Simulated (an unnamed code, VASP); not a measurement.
# Two plane-wave programs on BeS

```xyz
2
Lattice="0.0000 2.4078 2.4078 2.4078 0.0000 2.4078 2.4078 2.4078 0.0000" Properties=species:S:1:pos:R:3 pbc="T T T"
Be    0.0000    0.0000    0.0000
S     1.2039    1.2039    1.2039
```

Alike in both runs: functional PBE; dispersion D3(BJ); k mesh 8 × 8 × 8; occupations gaussian, width 0.02 eV; no spin polarisation.

The unnamed code relaxed the structure, and its values are those at the end. VASP's run is a single point on that final structure, the one shown.

|  | VASP | unnamed code |
| --- | --- | --- |
| version | VASP 6.6.1 | unnamed code |
| potentials or method | VASP PAW PBE potentials, release 64 (Be, S) | scalar-relativistic, plane waves, PAW |
| plane-wave cutoff (eV) | 600 | 420 |
| valence electrons in the cell | 8 | 8 |

|  | VASP | unnamed code | unnamed code less VASP |
| --- | --- | --- | --- |
| gap on the k mesh at the Fermi level (eV) | 3.06 | 3.06 | 0.000 |
| least direct gap on the mesh (eV) | 5.66 | 5.64 | -0.016 |
| pressure (GPa) | 0.1 | 0.0 | -0.07 |

How long it took:

|  | unnamed code | VASP |
| --- | --- | --- |
| wall time | 4.9 s | not given |
| run on | 2 threads | 1 core |
| processor | Intel Xeon Platinum 8259CL (Skylake/Cascade Lake) | Intel Xeon 8259CL |
| launch command | `dft run input.yaml --threads 2 --pin off --max-ram 5120MiB --backend cpu --events-out ev --progress --plain --runs-dir out` | `mpirun -np 1 vasp_std > vasp.out` |

Each time is that of a single run on a host shared with other jobs, which can slow it. The unnamed code's time covers its whole relaxation, of 5 steps. The unnamed code was a development build. These times show the scale of the cost.
